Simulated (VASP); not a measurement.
Write the native input for VASP 6.6.1 that does the following.

* Task: single point
* Functional: PBE
* Dispersion: D3(BJ)
* Potentials or basis: VASP PAW PBE potentials, release 64 (Ta_pv, S, Te)
* Cutoff: 520 eV
* k mesh: 15 × 15 × 1
* Occupations: gaussian, width 0.1 eV
* Spin: no spin polarisation
* Dipole correction: yes
* Further INCAR settings: ALGO = Normal; EDIFF = 1e-07; NBANDS = 18

The structure of TaTeS lies in POSCAR:

```
TaTeS
1.0
    3.4964604892      0.0000000000      0.0000000000
   -1.7482302446      3.0280236070      0.0000000000
    0.0000000000      0.0000000000     32.0000000000
Ta S Te
1 1 1
Direct
    0.0000000000      0.0000000000      0.5055223734
    0.3333333333      0.6666666667      0.5497338805
    0.6666666667      0.3333333333      0.4447437461
```

These files were run (other wordings do the same):

INCAR

```
PREC = Accurate
ENCUT = 520
EDIFF = 1E-7
ISMEAR = 0
SIGMA = 0.1
LREAL = False
LASPH = True
NELM = 100
ALGO = Normal
ISIF = 2
LWAVE = False
LCHARG = True
LDIPOL = True
IDIPOL = 3
DIPOL = 0.5 0.5 0.500
GGA = PE
IVDW = 12
LELF = True
LVHAR = True
LVACPOTAV = True
NBANDS = 18
```

KPOINTS

```
Automatic mesh
0
Gamma
  15 15 1
```

Potentials or basis: VASP PAW PBE potentials, release 64 (Ta_pv, S, Te).

Command:

```bash
$ cat potpaw_PBE.64/Ta_pv/POTCAR potpaw_PBE.64/S/POTCAR potpaw_PBE.64/Te/POTCAR > POTCAR
$ mpirun -np 1 vasp_std > vasp.out
```

It gave:

```yaml
Largest_force: 0.020 eV/Å
Dispersion_energy_per_atom: -0.327 eV
```

Wall time 6.5 min on 1 thread of AMD EPYC 7R43 64-Core Processor (Zen 3), with other jobs on the host, peak memory 0.53 GiB.
